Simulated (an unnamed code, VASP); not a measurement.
# BN in VASP and in the unnamed code

Contents of POSCAR:

```
BN
1.0
    0.0000000000      1.8120264350      1.8120264350
    1.8120264350      0.0000000000      1.8120264350
    1.8120264350      1.8120264350      0.0000000000
B N
1 1
Direct
    0.0000000000      0.0000000000      0.0000000000
    0.2500000000      0.2500000000      0.2500000000
```

File INCAR.step1:

```
SYSTEM = BN
PREC     = Accurate       ! precision mode
ENCUT    = 1460           ! plane-wave cutoff, eV
ISMEAR   = 0              ! smearing method
SIGMA    = 0.02           ! smearing width, eV
LREAL    = .False.        ! projectors in reciprocal space
LASPH    = .True.         ! aspherical terms in the spheres
NELM     = 120            ! most SCF steps
NBANDS   = 11             ! bands
GGA      = PE             ! functional
ALGO     = Normal         ! electronic algorithm
EDIFF    = 1E-5           ! SCF threshold, eV
LWAVE    = .True.         ! write WAVECAR
LCHARG   = .False.        ! write CHGCAR
GGA_COMPAT= .False.
```

The input INCAR.step2:

```
SYSTEM = BN
PREC     = Accurate       ! precision mode
ENCUT    = 1460           ! plane-wave cutoff, eV
EDIFF    = 1E-6           ! SCF threshold, eV
ISMEAR   = 0              ! smearing method
SIGMA    = 0.02           ! smearing width, eV
LREAL    = .False.        ! projectors in reciprocal space
LASPH    = .True.         ! aspherical terms in the spheres
NELM     = 120            ! most SCF steps
ALGO     = Normal         ! electronic algorithm
ISIF     = 2              ! what is computed and relaxed
LWAVE    = .False.        ! write WAVECAR
LCHARG   = .True.         ! write CHGCAR
METAGGA  = R2SCAN         ! meta-GGA
LMIXTAU  = .True.       
LELF     = .True.         ! ELF
LVHAR    = .True.       
NBANDS   = 11             ! bands
ISTART   = 1            
GGA_COMPAT= .False.
```

Contents of KPOINTS:

```
regular mesh
0
Gamma
  12 12 12
  0 0 0
```

Input for the unnamed code:

```yaml
crystal:
  lattice:
    - [0.0, 1.812026435, 1.812026435]
    - [1.812026435, 0.0, 1.812026435]
    - [1.812026435, 1.812026435, 0.0]
  atoms:
    - { symbol: B, position: [0.0, 0.0, 0.0] }
    - { symbol: "N", position: [0.25, 0.25, 0.25] }
basis:
  ecutwfc: 500
kpoints:
  mp_grid: { grid: [12, 12, 12] }
  band_path:
    path:
      - [[0.0, 0.0, 0.0], [-0.5, -0.5, 0.0], [-0.375, -0.375, 0.25]]
      - [[-0.375, 0.0, 0.375], [0.0, 0.0, 0.0], [0.0, 0.0, 0.5], [-0.5, -0.25, 0.25], [-0.5, -0.5, 0.0]]
    npoints: 10
hamiltonian:
  xc: r2scan
  pseudopotentials: { kind: paw, paw: { folder: soft_1 } }
scf:
  occupations: { method: gaussian, width: 0.02 }
  n_extra_bands: 7
output:
  forces: true
  stress: true
  eigenvalues: true
```

Alike in both runs: task single point; functional r2SCAN; k mesh 12 × 12 × 12; occupations gaussian, width 0.02 eV; no spin polarisation.

|  | VASP | unnamed code |
| --- | --- | --- |
| version | VASP 6.6.1 | unnamed code |
| potentials or method | VASP PAW PBE potentials, release 64 (B_h, N_h) | scalar-relativistic, plane waves, PAW |
| plane-wave cutoff (eV) | 1460 | 500 |
| valence electrons in the cell | 8 | 8 |

VASP gave:

* gap on the k mesh at the Fermi level (eV): 4.98
* least direct gap on the mesh (eV): 9.51
* pressure (GPa): -5.0

**Question.** Which values does the unnamed code return?

**Answer.** gap on the k mesh at the Fermi level (eV): 4.98; least direct gap on the mesh (eV): 9.52; pressure (GPa): -4.8.

VASP's potentials were made for PBE, not for r2SCAN. The functional is the same, so the differences come from potentials, cutoffs and numerics.

Cost of the runs:

|  | VASP | unnamed code |
| --- | --- | --- |
| wall time | not given | 0.57 s |
| run on | 1 core | 4 threads |
| processor | AMD EPYC 7R43 (Zen 3) | Intel Xeon 6975P-C (Granite Rapids) |
| launch command | `mpirun -np 1 vasp_std > vasp.out` | `dft run input.yaml --threads 4 --pin off --max-ram 10240MiB --backend cpu --events-out ev --progress --plain --runs-dir out` |

Each run was timed once on a host shared with other jobs, which can slow it. A time includes anything else that the run computed. The unnamed code was a development build.
